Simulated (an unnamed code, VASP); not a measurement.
# Two plane-wave programs on SiO2

```
Si O
1.0
    -4.92337    4.26532    2.54794
     4.92337   -4.26532    2.54794
     4.92337    4.26532   -2.54794
Si O
4 8
Direct
  0.85038 0.59262 0.44224
  0.15038 0.40814 0.55776
  0.85038 0.90814 0.75775
  0.15038 0.09262 0.24225
  0.92049 0.76765 0.27146
  0.49619 0.64903 0.72854
  0.92049 0.14903 0.65284
  0.49619 0.26765 0.34716
  0.92443 0.77441 0.65002
  0.12439 0.27441 0.34998
  0.06357 0.56357 0.50000
  0.06357 0.06357 0.00000
```

Alike in both runs: functional r2SCAN; k mesh 2 × 2 × 2; occupations fermi-dirac, width 0.02 eV; no spin polarisation.

The unnamed code relaxed the structure, and its values are those at the end. VASP's run is a single point on that final structure, the one shown.

|  | VASP | unnamed code |
| --- | --- | --- |
| version | VASP 6.6.1 | unnamed code |
| potentials or method | VASP PAW PBE potentials, release 64 (Si, O) | PAW plane waves |
| plane-wave cutoff (eV) | 660 | 500 |
| valence electrons in the cell | 64 | 64 |

|  | VASP | unnamed code | unnamed code less VASP |
| --- | --- | --- | --- |
| gap on the k mesh at the Fermi level (eV) | 6.45 | 6.46 | +0.003 |
| pressure (GPa) | -0.1 | 0.0 | +0.12 |
| rms of the force components (eV/Å) | 0.020 | 0.001 | -0.0192 |

VASP's potentials were made for PBE, not for r2SCAN.

The k mesh is coarse, so the values compare programs but aren't converged.

How long it took:

|  | unnamed code | VASP |
| --- | --- | --- |
| wall time | 66 s | not given |
| run on | 4 threads | 1 core |
| processor | Arm Neoverse N1 | virtual AMD Turin |
| launch command | `dft run input.yaml --threads 4 --pin off --max-ram 10240MiB --backend cpu --events-out ev --progress --plain --runs-dir out` | `mpirun -np 1 vasp_std > vasp.out` |

Each time is that of a single run on a shared host, so it is rough. The unnamed code's time covers its whole relaxation, of 10 steps. The unnamed code was a development build. These times show the scale of the cost.
